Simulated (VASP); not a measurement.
# HfB2 (P6/mmm) in VASP: a series of runs, part 3 of 3

VASP 6.6.1.

**5. Single point, RPBE (volume scaled by 1.04)**

Contents of INCAR:

```
PREC = Accurate
ENCUT = 520
EDIFF = 1E-7
ISMEAR = 0
SIGMA = 0.05
LREAL = F
LASPH = T
NELM = 60
ALGO = Normal
ISIF = 2
LWAVE = F
LCHARG = F
GGA = RP
NBANDS = 15
```

Contents of KPOINTS:

```
Automatic mesh
0
Gamma
  8 8 8
```

Contents of POSCAR:

```
HfB2
1.0
    3.2028729499      0.0000000000      0.0000000000
   -1.6014364750      2.7737693397      0.0000000000
    0.0000000000      0.0000000000      3.5556793504
Hf B
1 2
Direct
    0.0000000000      0.0000000000      0.0000000000
    0.3333333333      0.6666666667      0.5000000000
    0.6666666667      0.3333333333      0.5000000000
```

Potentials or basis: VASP PAW PBE potentials, release 64 (Hf_pv, B).

Started as:

```sh
$ cat potpaw_PBE.64/Hf_pv/POTCAR potpaw_PBE.64/B/POTCAR > POTCAR
$ mpirun -np 1 vasp_std > vasp.out
```

OUTCAR:

```text
PREC = Accurate
   ENCUT = 520
   EDIFF = 1E-7
   ISMEAR = 0
   LREAL = F
   LASPH = T
   NELM = 60
   ISIF = 2
   GGA = RP

 ion  position               nearest neighbor table
   1  0.000  0.000  0.000-   2 2.57   3 2.57   2 2.57   3 2.57   3 2.57   3 2.57   2 2.57   2 2.57
                             3 2.57   3 2.57   2 2.57   2 2.57
   2  0.333  0.667  0.500-   3 1.85   3 1.85   3 1.85   1 2.57   1 2.57   1 2.57   1 2.57   1 2.57
                             1 2.57
   3  0.667  0.333  0.500-   2 1.85   2 1.85   2 1.85   1 2.57   1 2.57   1 2.57   1 2.57   1 2.57
                             1 2.57

  LATTYP: Found a hexagonal cell.
 ALAT       =     3.2028729499
 C/A-ratio  =     1.1101531050

  Lattice vectors:

 A1 = (   3.2028729499,   0.0000000000,   0.0000000000)
 A2 = (  -1.6014364750,   2.7737693397,   0.0000000000)
 A3 = (   0.0000000000,   0.0000000000,   3.5556793504)

Analysis of symmetry for initial positions (statically):
=====================================================================
 Subroutine PRICEL returns:
 Original cell was already a primitive cell.

 Routine SETGRP: Setting up the symmetry group for a
 hexagonal supercell.

 Subroutine GETGRP returns: Found 24 space group operations
 (whereof 24 operations were pure point group operations)
 out of a pool of 24 trial point group operations.

The static configuration has the point symmetry D_6h.

Analysis of symmetry for dynamics (positions and initial velocities):
=====================================================================
 Subroutine PRICEL returns:
 Original cell was already a primitive cell.

 Routine SETGRP: Setting up the symmetry group for a
 hexagonal supercell.

 Subroutine GETGRP returns: Found 24 space group operations
 (whereof 24 operations were pure point group operations)
 out of a pool of 24 trial point group operations.

The dynamic configuration has the point symmetry D_6h.

 Subroutine INISYM returns: Found 24 space group operations
 (whereof 24 operations are pure point group operations),
 and found     1 'primitive' translations

----------------------------------------------------------------------------------------

                                     Primitive cell

  volume of cell :      31.5888

  direct lattice vectors                    reciprocal lattice vectors
     3.202872950  0.000000000  0.000000000     0.312219690  0.180260122  0.000000000
    -1.601436475  2.773769340  0.000000000     0.000000000  0.360520244  0.000000000
     0.000000000  0.000000000  3.555679350     0.000000000  0.000000000  0.281240208

  length of vectors
     3.202872950  3.202872950  3.555679350     0.360520244  0.360520244  0.281240208

  position of ions in fractional coordinates (direct lattice)
     0.000000000  0.000000000  0.000000000
     0.333333333  0.666666667  0.500000000
     0.666666667  0.333333333  0.500000000

  ion indices of the primitive-cell ions
   primitive index   ion index
                 1           1
                 2           2
                 3           3

----------------------------------------------------------------------------------------

 KPOINTS: Automatic mesh

Automatic generation of k-mesh.
 Grid dimensions read from file:
 generate k-points for:    8    8    8

[... 43 lines left out ...]
  0.375000 -0.000000  0.250000     12.000000
 [... further k-points ...]
   k-points           NKPTS =     50   k-points in BZ     NKDIM =     50   number of bands    NBANDS=     15
   number of dos      NEDOS =    301   number of ions     NIONS =      3
   total plane-waves  NPLWV =  16128
   dimension x,y,z NGX =    24 NGY =   24 NGZ =   28
   dimension x,y,z NGXF=    48 NGYF=   48 NGZF=   56
   ions per type =               1   2
   NGX,Y,Z   is equivalent  to a cutoff of  12.46, 12.46, 13.09 a.u.
   NGXF,Y,Z  is equivalent  to a cutoff of  24.91, 24.91, 26.18 a.u.
 SYSTEM =  unknown system
   PREC   = accura    normal or accurate (medium, high low for compatibility)
   ISTART =      0    job   : 0-new  1-cont  2-samecut
   ICHARG =      2    charge: 1-file 2-atom 10-const
   ISPIN  =      1    spin polarized calculation?
   LNONCOLLINEAR =      F non collinear calculations
   LSORBIT =      F    spin-orbit coupling
   LASPH  =      T    aspherical Exc in radial PAW
   ENCUT  =  520.0 eV  38.22 Ry    6.18 a.u.   5.96  5.96  6.61*2*pi/ulx,y,z
   NELM   =     60;   NELMIN=  2; NELMDL= -5     # of ELM steps
   EDIFF  = 0.1E-06   stopping-criterion for ELM
   LREAL  =      F    real-space projection
   EDIFFG = 0.1E-05   stopping-criterion for IOM
   NSW    =      0    number of steps for IOM
   IBRION =     -1    ionic relax: 0-MD 1-quasi-New 2-CG
   NFREE  =      0    steps in history (QN), initial steepest desc. (CG)
   ISIF   =      2    stress and relaxation
   ISYM   =      2    0-nonsym 1-usesym 2-fastsym
   POTIM  = 0.5000    time-step for ionic-motion
   TEBEG  =    0.0;   TEEND  =   0.0 temperature during run
   PSTRESS=    0.0 pullay stress
   NELECT =      16.0000    total number of electrons
   NUPDOWN=      -1.0000    fix difference up-down
   EMIN   =  10.00;   EMAX   =-10.00  energy-range for DOS
   EFERMI =   0.00;   METHOD = LEGACY
   ISMEAR =     0;   SIGMA  =   0.05  broadening in eV -4-tet -1-fermi 0-gaus
   EFERMI_NEDOS =   21; number of points for ismear=-14 and -15
   IALGO  =     38    algorithm
   IMIX   =      4    mixing-type and parameters
     AMIX     =   0.40;   BMIX     =  1.00
     AMIX_MAG =   1.60;   BMIX_MAG =  1.00
  volume/ion in A,a.u.               =      10.53        71.06
  Fermi-wavevector in a.u.,A,eV,Ry     =   1.304980  2.466055 23.170361  1.702973
  Thomas-Fermi vector in A             =   2.435880
   LORBIT       =      0    0 simple, 1 ext, 2 COOP (PROOUT), +10 PAW based schemes
   GGA     = RP    functional components
   LHFCALC =     F    Hartree Fock is set to
   AEXX    =    0.0000 exact exchange contribution
   IVDW    =     0    specifies the selected vdW correction
   LEPSILON=     F    determine dielectric tensor
   LRPA    =     F    only Hartree local field effects (RPA)
 non-spin polarized calculation
 Gauss-broadening in eV      SIGMA  =   0.05
  energy-cutoff  :      520.00
  volume of cell :       31.59
 maximum number of plane-waves:       868
 NGX is ok and might be reduce to    24
   NGX = 11   NGY = 11   NGZ = 13

 number of electron      16.0000003 magnetization

 Free energy of the ion-electron system (eV)
  ---------------------------------------------------
  ext. energy  EPLUGINS =         0.00000000
  ---------------------------------------------------
  free energy    TOTEN  =       -25.24583465 eV

  energy without entropy =      -25.24511799  energy(sigma->0) =      -25.24547632

 E-fermi :   7.2979     XC(G=0): -12.2729

 val. band max:        7.2215332965   @ k =   0.1250  -0.0000   0.3750
 cond. band min:       7.3038935937   @ k =   0.1250   0.1250   0.2500
 fundamental gap:      0.0823602971
 Fermi energy:         7.2978538469

 k-point     1 :       0.0000    0.0000    0.0000
  band No.  band energies     occupation
      1     -23.5660      2.00000
      2     -23.1301      2.00000
      3     -23.1301      2.00000
      4      -6.1580      2.00000
      5       4.4453      2.00000
      6       4.4786      2.00000
      7       4.5436      2.00000
      8       4.5436      2.00000
      9      11.0536      0.00000
     10      11.0536      0.00000
     11      11.6611      0.00000
     12      11.6611      0.00000
     13      11.8139      0.00000
     14      12.0416      0.00000
[... 401 lines left out ...]
      2     -23.5693      2.00000
      3     -23.2417      2.00000
      4      -3.3062      2.00000
      5      -0.1375      2.00000
      6       3.3596      2.00000
      7       3.3669      2.00000
      8       4.7697      2.00000
      9       8.7593      0.00000
     10      10.8992      0.00000
     11      12.0596      0.00000
     12      12.8463      0.00000
     13      13.7713      0.00000
     14      15.2968      0.00000
     15      18.1933      0.00000

 [... further k-points ...]
[... 5 lines left out ...]
  --------------------------------------------------------------------------------------
  -------------------------------------------------------------------------------------
  Total       -1.8277203     -1.8277203     -1.8048137      0.0000000      0.0000000      0.0000000
  in kB      -92.7016944    -92.7016944    -91.5398743      0.0000000      0.0000000      0.0000000
  external PRESSURE =     -92.3144210 kB  Pullay stress =       0.0000000 kB

 VOLUME and BASIS-vectors are now :
 -----------------------------------------------------------------------------
  energy-cutoff  :      520.00
  volume of cell :       31.59
      direct lattice vectors                 reciprocal lattice vectors
     3.202872950  0.000000000  0.000000000     0.312219690  0.180260122  0.000000000
    -1.601436475  2.773769340  0.000000000     0.000000000  0.360520244  0.000000000
     0.000000000  0.000000000  3.555679350     0.000000000  0.000000000  0.281240208

 POSITION                                       TOTAL-FORCE (eV/Angst)
 -----------------------------------------------------------------------------------
      0.00000      0.00000      0.00000         0.000000     -0.000000     -0.000000
     -0.00000      1.84918      1.77784         0.000000     -0.000000      0.000000
      1.60144      0.92459      1.77784        -0.000000      0.000000     -0.000000
 -----------------------------------------------------------------------------------
    total drift:                               -0.000000      0.000000      0.000000

  FREE ENERGIE OF THE ION-ELECTRON SYSTEM (eV)
  ---------------------------------------------------
  free  energy   TOTEN  =       -25.2458346545 eV

  energy  without entropy=      -25.2451179899  energy(sigma->0) =      -25.24547632
```

OSZICAR:

```text
N       E                     dE             d eps       ncg     rms          rms(c)
DAV:   1     0.290135966562E+02    0.29014E+02   -0.79099E+03  1500   0.999E+02
DAV:   2    -0.258944582690E+02   -0.54908E+02   -0.51083E+02  1991   0.218E+02
DAV:   3    -0.274898818389E+02   -0.15954E+01   -0.15880E+01  2011   0.269E+01
DAV:   4    -0.274970662571E+02   -0.71844E-02   -0.71811E-02  1731   0.222E+00
DAV:   5    -0.274971109206E+02   -0.44664E-04   -0.44662E-04  1997   0.156E-01    0.473E+01
DAV:   6    -0.253446922150E+02    0.21524E+01   -0.27173E+00  1759   0.115E+01    0.350E+01
DAV:   7    -0.252938555135E+02    0.50837E-01   -0.81133E-01  1850   0.652E+00    0.115E+01
DAV:   8    -0.252487922775E+02    0.45063E-01   -0.17371E-01  1710   0.306E+00    0.136E+00
DAV:   9    -0.252459257788E+02    0.28665E-02   -0.13315E-02  1689   0.908E-01    0.333E-01
DAV:  10    -0.252458301587E+02    0.95620E-04   -0.51389E-04  1906   0.183E-01    0.236E-01
DAV:  11    -0.252458378523E+02   -0.76936E-05   -0.46732E-05  1871   0.530E-02    0.127E-01
DAV:  12    -0.252458345864E+02    0.32659E-05   -0.44351E-06  1781   0.169E-02    0.586E-03
DAV:  13    -0.252458346545E+02   -0.68072E-07   -0.27844E-07  1815   0.435E-03
   1 F= -.25245835E+02 E0= -.25245476E+02  d E =-.716665E-03
```

stdout:

```text
POSCAR found type information on POSCAR HfB
 POSCAR found :  2 types and       3 ions
 scaLAPACK will be used
 -----------------------------------------------------------------------------
|                                                                             |
|                                                                             |
|     You enforced a specific xc type in the INCAR file but a different       |
|     I HOPE YOU KNOW WHAT YOU ARE DOING!                                     |
|                                                                             |
 -----------------------------------------------------------------------------

 LDA part: xc-table for (Slater+PW92), standard interpolation
 POSCAR, INCAR and KPOINTS ok, starting setup
 FFT: planning ... GRIDC
 FFT: planning ... GRID_SOFT
 FFT: planning ... GRID
 WAVECAR not read
 entering main loop
```

Wall time 18 s (1 thread of Intel Xeon 6975P-C, shared host); peak memory 0.16 GiB.

What came out:

```yaml
Free_energy: -25.2458 eV
Pressure: -9.2 GPa
Band_gap_on_the_k_mesh: zero (band 8 reaches 7.88 eV, above the bottom of band 9 at 7.30 eV)
```

Stress tensor (GPa, compression positive):
```
-9.27  0.00  0.00
 0.00 -9.27  0.00
 0.00  0.00 -9.15
```

Levels at points of the mesh, in eV from the Fermi level:
```csv
k point,band 4,band 5,band 6,band 7,band 8,band 9,band 10,band 11,band 12,band 13
"(0.00, 0.00, 0.00)",-13.46,-2.85,-2.82,-2.75,-2.75,3.76,3.76,4.36,4.36,4.52
"(0.50, 0.00, 0.00)",-9.50,-9.05,-3.92,-3.36,-2.68,1.97,2.56,5.12,5.35,5.87
"(0.00, 0.00, 0.50)",-11.32,-8.13,-1.17,-1.17,0.33,0.33,0.97,0.97,2.08,4.91
"(0.50, 0.00, 0.50)",-10.10,-7.46,-4.74,-4.49,-2.78,3.62,3.83,5.82,6.60,6.84
```

Caveat: the PAW data sets were made with another functional, which shifts forces and pressure a little; spin-orbit coupling is left out, which moves the levels of the heavy elements.

**6. Single point, r2SCAN (volume scaled by 0.96)**

Contents of POSCAR:

```
HfB2
1.0
    3.1001102947      0.0000000000      0.0000000000
   -1.5500551473      2.6847742698      0.0000000000
    0.0000000000      0.0000000000      3.4176979162
Hf B
1 2
Direct
    0.0000000000      0.0000000000      0.0000000000
    0.3333333333      0.6666666667      0.5000000000
    0.6666666667      0.3333333333      0.5000000000
```

Contents of INCAR.step1:

```
  ALGO = Normal
  EDIFF = 1E-4
  ENCUT = 520
  GGA = PE
  ISMEAR = 0
  LASPH = T
  LCHARG = F
  LREAL = F
  LWAVE = T
  NBANDS = 15
  NELM = 80
  PREC = Accurate
  SIGMA = 0.05
```

Contents of INCAR.step2:

```
  ALGO = Normal
  EDIFF = 1E-6
  ENCUT = 520
  ISIF = 2
  ISMEAR = 0
  ISTART = 1
  LASPH = T
  LCHARG = F
  LMIXTAU = T
  LREAL = F
  LWAVE = F
  METAGGA = R2SCAN
  NBANDS = 15
  NELM = 80
  PREC = Accurate
  SIGMA = 0.05
```

Contents of KPOINTS:

```
k-points
0
Gamma
  8 8 8
```

Potentials or basis: VASP PAW PBE potentials, release 64 (Hf_pv, B).

Started as:

```sh
$ cat potpaw_PBE.64/Hf_pv/POTCAR potpaw_PBE.64/B/POTCAR > POTCAR
$ cp INCAR.step1 INCAR
$ mpirun -np 1 vasp_std > vasp.out
$ cp INCAR.step2 INCAR
$ mpirun -np 1 vasp_std > vasp.out
```

Wall time 63 s (1 thread of Intel Xeon 6975P-C, shared host); peak memory 0.16 GiB.

It converged, with:

| Quantity | Value |
| --- | --- |
| Free energy | -63.0461 eV |
| Pressure | 10.9 GPa |
| Band gap on the k mesh | zero (band 8 reaches 8.64 eV, above the bottom of band 9 at 8.09 eV) |

Stress tensor (GPa, compression positive):
```
10.77  0.00  0.00
 0.00 10.77  0.00
 0.00  0.00 11.00
```

Levels at points of the mesh, in eV from the Fermi level:
| k point | band 6 | band 7 | band 8 | band 9 | band 10 | band 11 |
| --- | --- | --- | --- | --- | --- | --- |
| (0.00, 0.00, 0.00) | -3.21 | -3.21 | -3.04 | 4.43 | 4.43 | 5.22 |
| (0.50, 0.00, 0.00) | -4.52 | -3.79 | -3.14 | 2.27 | 2.99 | 6.20 |
| (0.00, 0.00, 0.50) | -1.34 | -1.34 | 0.26 | 0.26 | 1.10 | 1.10 |
| (0.50, 0.00, 0.50) | -5.48 | -5.15 | -2.97 | 4.31 | 4.75 | 6.80 |

Caveat: the PAW data sets were made with another functional, which shifts forces and pressure a little; spin-orbit coupling is left out, which moves the levels of the heavy elements.

**7. Overview**

```tsv
level	cell	gap on the mesh (eV)	pressure (GPa)
PBE+D4	a = 3.168, b = 3.168, c = 3.490 Å, angles 90.0, 90.0, 120.0°, 3 atoms	none	-9.8
BLYP+D3(BJ)	a = 3.141, b = 3.141, c = 3.532 Å, angles 90.0, 90.0, 120.0°, 3 atoms	none	-9.1
RPBE	a = 3.184, b = 3.184, c = 3.528 Å, angles 90.0, 90.0, 120.0°, 3 atoms	none	-5.1
RPBE	a = 3.203, b = 3.203, c = 3.556 Å, angles 90.0, 90.0, 120.0°, 3 atoms	none	-9.2
r2SCAN	a = 3.100, b = 3.100, c = 3.418 Å, angles 90.0, 90.0, 120.0°, 3 atoms	none	10.9
```

Alike in all rows: task single point; potentials or basis VASP PAW PBE potentials, release 64 (Hf_pv, B); no spin polarisation; k mesh 8 × 8 × 8; cutoff (eV) 520; smearing gaussian 0.05 eV.

Caveats: spin-orbit coupling is left out, which moves the levels of the heavy elements; the PAW data sets were made with another functional, which shifts forces and pressure a little (some runs); pairwise dispersion overbinds metals, which lowers pressure and volume (some runs).

Absolute energies hang on the potentials; compare differences alone.
